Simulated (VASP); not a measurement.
# CdSe in VASP: further runs, part 2 of 4

VASP 6.6.1. The steps go on from the part before.

**3. Single point, LDA**

This run uses another cell than the first one, of 23.03 Å³/atom.

Contents of INCAR:

```
  PREC = Accurate
  ENCUT = 500
  EDIFF = 1E-6
  ISMEAR = 0
  SIGMA = 0.02
  LREAL = False
  LASPH = True
  NELM = 120
  ALGO = Normal
  ISIF = 2
  LWAVE = False
  LCHARG = False
  NBANDS = 16
  GGA_COMPAT = False
```

Contents of KPOINTS:

```
Automatic mesh
0
Gamma
  12 12 12
```

Contents of POSCAR:

```
CdSe
1.0
    0.0000000000      2.8449261363      2.8449261363
    2.8449261363      0.0000000000      2.8449261363
    2.8449261363      2.8449261363      0.0000000000
Cd Se
1 1
Direct
    0.0000000000      0.0000000000      0.0000000000
    0.5000000000      0.5000000000      0.5000000000
```

Potentials or basis: VASP PAW LDA potentials, release 64 (Cd, Se).

On the command line:

```
$ cat potpaw_LDA.64/Cd/POTCAR potpaw_LDA.64/Se/POTCAR > POTCAR
$ mpirun -np 1 vasp_std > vasp.out
```

OUTCAR:

```text
PREC = Accurate
   ENCUT = 500
   EDIFF = 1E-6
   ISMEAR = 0
   LREAL = False
   LASPH = True
   NELM = 120
   ISIF = 2

 ion  position               nearest neighbor table
   1  0.000  0.000  0.000-   2 2.84   2 2.84   2 2.84   2 2.84   2 2.84   2 2.84
   2  0.500  0.500  0.500-   1 2.84   1 2.84   1 2.84   1 2.84   1 2.84   1 2.84

  LATTYP: Found a face centered cubic cell.
 ALAT       =     5.6898522726

  Lattice vectors:

 A1 = (   0.0000000000,   2.8449261363,   2.8449261363)
 A2 = (   2.8449261363,   0.0000000000,   2.8449261363)
 A3 = (   2.8449261363,   2.8449261363,   0.0000000000)

Analysis of symmetry for initial positions (statically):
=====================================================================
 Subroutine PRICEL returns:
 Original cell was already a primitive cell.

 Routine SETGRP: Setting up the symmetry group for a
 face centered cubic supercell.

 Subroutine GETGRP returns: Found 48 space group operations
 (whereof 48 operations were pure point group operations)
 out of a pool of 48 trial point group operations.

The static configuration has the point symmetry O_h .

Analysis of symmetry for dynamics (positions and initial velocities):
=====================================================================
 Subroutine PRICEL returns:
 Original cell was already a primitive cell.

 Routine SETGRP: Setting up the symmetry group for a
 face centered cubic supercell.

 Subroutine GETGRP returns: Found 48 space group operations
 (whereof 48 operations were pure point group operations)
 out of a pool of 48 trial point group operations.

The dynamic configuration has the point symmetry O_h .

 Subroutine INISYM returns: Found 48 space group operations
 (whereof 48 operations are pure point group operations),
 and found     1 'primitive' translations

----------------------------------------------------------------------------------------

                                     Primitive cell

  volume of cell :      46.0514

  direct lattice vectors                    reciprocal lattice vectors
     0.000000000  2.844926136  2.844926136    -0.175751487  0.175751487  0.175751487
     2.844926136  0.000000000  2.844926136     0.175751487 -0.175751487  0.175751487
     2.844926136  2.844926136  0.000000000     0.175751487  0.175751487 -0.175751487

  length of vectors
     4.023333126  4.023333126  4.023333126     0.304410506  0.304410506  0.304410506

  position of ions in fractional coordinates (direct lattice)
     0.000000000  0.000000000  0.000000000
     0.500000000  0.500000000  0.500000000

  ion indices of the primitive-cell ions
   primitive index   ion index
                 1           1
                 2           2

----------------------------------------------------------------------------------------

 KPOINTS: Automatic mesh

Automatic generation of k-mesh.
 Grid dimensions read from file:
 generate k-points for:   12   12   12

 Generating k-lattice:

  Cartesian coordinates                     Fractional coordinates (reciprocal lattice)
    -0.014645957  0.014645957  0.014645957     0.083333333  0.000000000  0.000000000
     0.014645957 -0.014645957  0.014645957     0.000000000  0.083333333  0.000000000
     0.014645957  0.014645957 -0.014645957     0.000000000  0.000000000  0.083333333

  Length of vectors
     0.025367542  0.025367542  0.025367542

  Shift w.r.t. Gamma in fractional coordinates (k-lattice)
     0.000000000  0.000000000  0.000000000

 Subroutine IBZKPT returns following result:
 ===========================================

 Found     72 irreducible k-points:

 Following reciprocal coordinates:
            Coordinates               Weight
  0.000000  0.000000  0.000000      1.000000
  0.083333  0.000000  0.000000      8.000000
  0.166667  0.000000  0.000000      8.000000
  0.250000  0.000000  0.000000      8.000000
  0.333333  0.000000  0.000000      8.000000
  0.416667  0.000000  0.000000      8.000000
[... 16 lines left out ...]
  0.500000  0.166667  0.000000     24.000000
 -0.416667  0.166667  0.000000     24.000000
 [... further k-points ...]
   k-points           NKPTS =     72   k-points in BZ     NKDIM =     72   number of bands    NBANDS=     16
   number of dos      NEDOS =    301   number of ions     NIONS =      2
   total plane-waves  NPLWV =  27000
   dimension x,y,z NGX =    30 NGY =   30 NGZ =   30
   dimension x,y,z NGXF=    60 NGYF=   60 NGZF=   60
   ions per type =               1   1
   NGX,Y,Z   is equivalent  to a cutoff of  12.40, 12.40, 12.40 a.u.
   NGXF,Y,Z  is equivalent  to a cutoff of  24.79, 24.79, 24.79 a.u.
 SYSTEM =  unknown system
   PREC   = accura    normal or accurate (medium, high low for compatibility)
   ISTART =      0    job   : 0-new  1-cont  2-samecut
   ICHARG =      2    charge: 1-file 2-atom 10-const
   ISPIN  =      1    spin polarized calculation?
   LNONCOLLINEAR =      F non collinear calculations
   LSORBIT =      F    spin-orbit coupling
   LASPH  =      T    aspherical Exc in radial PAW
   ENCUT  =  500.0 eV  36.75 Ry    6.06 a.u.   7.34  7.34  7.34*2*pi/ulx,y,z
   NELM   =    120;   NELMIN=  2; NELMDL= -5     # of ELM steps
   EDIFF  = 0.1E-05   stopping-criterion for ELM
   LREAL  =      F    real-space projection
   EDIFFG = 0.1E-04   stopping-criterion for IOM
   NSW    =      0    number of steps for IOM
   IBRION =     -1    ionic relax: 0-MD 1-quasi-New 2-CG
   NFREE  =      0    steps in history (QN), initial steepest desc. (CG)
   ISIF   =      2    stress and relaxation
   ISYM   =      2    0-nonsym 1-usesym 2-fastsym
   POTIM  = 0.5000    time-step for ionic-motion
   TEBEG  =    0.0;   TEEND  =   0.0 temperature during run
   PSTRESS=    0.0 pullay stress
   NELECT =      18.0000    total number of electrons
   NUPDOWN=      -1.0000    fix difference up-down
   EMIN   =  10.00;   EMAX   =-10.00  energy-range for DOS
   EFERMI =   0.00;   METHOD = LEGACY
   ISMEAR =     0;   SIGMA  =   0.02  broadening in eV -4-tet -1-fermi 0-gaus
   EFERMI_NEDOS =   21; number of points for ismear=-14 and -15
   IALGO  =     38    algorithm
   IMIX   =      4    mixing-type and parameters
     AMIX     =   0.40;   BMIX     =  1.00
     AMIX_MAG =   1.60;   BMIX_MAG =  1.00
  volume/ion in A,a.u.               =      23.03       155.39
  Fermi-wavevector in a.u.,A,eV,Ry     =   1.196974  2.261953 19.493699  1.432746
  Thomas-Fermi vector in A             =   2.332901
   LORBIT       =      0    0 simple, 1 ext, 2 COOP (PROOUT), +10 PAW based schemes
   GGA     = CA    functional components
   LHFCALC =     F    Hartree Fock is set to
   AEXX    =    0.0000 exact exchange contribution
   IVDW    =     0    specifies the selected vdW correction
   LEPSILON=     F    determine dielectric tensor
   LRPA    =     F    only Hartree local field effects (RPA)
 non-spin polarized calculation
 Gauss-broadening in eV      SIGMA  =   0.02
  energy-cutoff  :      500.00
  volume of cell :       46.05
 maximum number of plane-waves:      1211
 NGX is ok and might be reduce to    30

 number of electron      17.9999997 magnetization

 Free energy of the ion-electron system (eV)
  ---------------------------------------------------
  ext. energy  EPLUGINS =         0.00000000
  ---------------------------------------------------
  free energy    TOTEN  =        -6.56706283 eV

  energy without entropy =       -6.56674955  energy(sigma->0) =       -6.56690619

 E-fermi :   2.4203     XC(G=0): -10.4693

 val. band max:        2.4018988293   @ k =   0.5000   0.0000   0.0000
 cond. band min:       2.4213004837   @ k =  -0.3333   0.0833   0.0000
 fundamental gap:      0.0194016545
 Fermi energy:         2.4203148204

 k-point     1 :       0.0000    0.0000    0.0000
  band No.  band energies     occupation
      1     -10.6810      2.00000
      2      -5.5188      2.00000
      3      -5.5188      2.00000
      4      -5.4977      2.00000
      5      -5.4977      2.00000
      6      -5.4977      2.00000
[... 8 lines left out ...]
     15      12.1539      0.00000
     16      12.1539      0.00000
[... 419 lines left out ...]
 k-point    24 :      -0.4167    0.1667    0.0000
  band No.  band energies     occupation
      1      -9.7131      2.00000
      2      -5.7193      2.00000
      3      -5.6489      2.00000
      4      -5.5680      2.00000
      5      -5.3461      2.00000
      6      -5.3176      2.00000
[... 8 lines left out ...]
     15      14.4367      0.00000
     16      14.7781      0.00000

 [... further k-points ...]

------------------------ aborting loop because EDIFF is reached ----------------------------------------

  FORCE on cell =-STRESS in cart. coord.  units (eV):
  Direction    XX          YY          ZZ          XY          YZ          ZX
  --------------------------------------------------------------------------------------
  -------------------------------------------------------------------------------------
  Total       -1.1535969     -1.1535969     -1.1535969     -0.0000000      0.0000000     -0.0000000
  in kB      -40.1348525    -40.1348525    -40.1348525     -0.0000000      0.0000000     -0.0000000
  external PRESSURE =     -40.1348525 kB  Pullay stress =       0.0000000 kB

 VOLUME and BASIS-vectors are now :
 -----------------------------------------------------------------------------
  energy-cutoff  :      500.00
  volume of cell :       46.05
      direct lattice vectors                 reciprocal lattice vectors
     0.000000000  2.844926136  2.844926136    -0.175751487  0.175751487  0.175751487
     2.844926136  0.000000000  2.844926136     0.175751487 -0.175751487  0.175751487
     2.844926136  2.844926136  0.000000000     0.175751487  0.175751487 -0.175751487

 POSITION                                       TOTAL-FORCE (eV/Angst)
 -----------------------------------------------------------------------------------
      0.00000      0.00000      0.00000         0.000000      0.000000      0.000000
      2.84493      2.84493      2.84493        -0.000000     -0.000000     -0.000000
 -----------------------------------------------------------------------------------
    total drift:                               -0.000000      0.000000      0.000000

  FREE ENERGIE OF THE ION-ELECTRON SYSTEM (eV)
  ---------------------------------------------------
  free  energy   TOTEN  =        -6.5670628272 eV

  energy  without entropy=       -6.5667495495  energy(sigma->0) =       -6.56690619
```

OSZICAR:

```text
N       E                     dE             d eps       ncg     rms          rms(c)
DAV:   1     0.103889707027E+03    0.10389E+03   -0.89082E+03  2360   0.101E+03
DAV:   2    -0.334734433984E+01   -0.10724E+03   -0.10074E+03  2792   0.248E+02
DAV:   3    -0.696836453151E+01   -0.36210E+01   -0.36145E+01  2776   0.476E+01
DAV:   4    -0.698007719489E+01   -0.11713E-01   -0.11712E-01  2824   0.266E+00
DAV:   5    -0.698013049900E+01   -0.53304E-04   -0.53304E-04  2832   0.159E-01    0.566E+00
DAV:   6    -0.659618209793E+01    0.38395E+00   -0.57906E-01  3112   0.941E+00    0.477E+00
DAV:   7    -0.657117121379E+01    0.25011E-01   -0.99995E-02  2800   0.231E+00    0.216E+00
DAV:   8    -0.656757760050E+01    0.35936E-02   -0.12886E-02  2576   0.137E+00    0.289E-01
DAV:   9    -0.656707651991E+01    0.50108E-03   -0.16965E-03  2808   0.530E-01    0.476E-02
DAV:  10    -0.656705960618E+01    0.16914E-04   -0.15629E-04  2624   0.154E-01    0.298E-02
DAV:  11    -0.656706615858E+01   -0.65524E-05   -0.23000E-05  2816   0.355E-02    0.137E-02
DAV:  12    -0.656706277135E+01    0.33872E-05   -0.78827E-06  2744   0.264E-02    0.263E-03
DAV:  13    -0.656706282717E+01   -0.55820E-07   -0.63110E-07  1384   0.537E-03
   1 F= -.65670628E+01 E0= -.65669062E+01  d E =-.313278E-03
```

stdout:

```text
POSCAR found type information on POSCAR CdSe
 POSCAR found :  2 types and       2 ions
 scaLAPACK will be used
 LDA part: xc-table for (Slater(with rela. corr.)+CA(PZ))
 , standard interpolation
 POSCAR, INCAR and KPOINTS ok, starting setup
 FFT: planning ... GRIDC
 FFT: planning ... GRID_SOFT
 FFT: planning ... GRID
 WAVECAR not read
 entering main loop
```

It took 82 s on 1 thread of Intel Xeon 8259CL, shared host; peak memory 0.18 GiB.

Results:

- Free energy: -6.5671 eV
- Pressure: -4.0 GPa
- Band gap on the k mesh: zero (bands 9 and 10 overlap by 0.63 eV)

Levels at points of the mesh, in eV from the Fermi level:
| k point | band 7 | band 8 | band 9 | band 10 | band 11 | band 12 |
| --- | --- | --- | --- | --- | --- | --- |
| (0.00, 0.00, 0.00) | -0.65 | -0.65 | -0.65 | 0.01 | 8.68 | 8.68 |
| (0.50, 0.00, 0.00) | -5.13 | -0.02 | -0.02 | 2.88 | 5.16 | 5.16 |
| (0.50, 0.50, 0.00) | -4.29 | -2.16 | -2.16 | -0.62 | 5.40 | 9.77 |

Caveat: the cell stands under tension; semilocal functionals underestimate gaps, and a narrow one can read as zero.

[end of part 2 of 4]
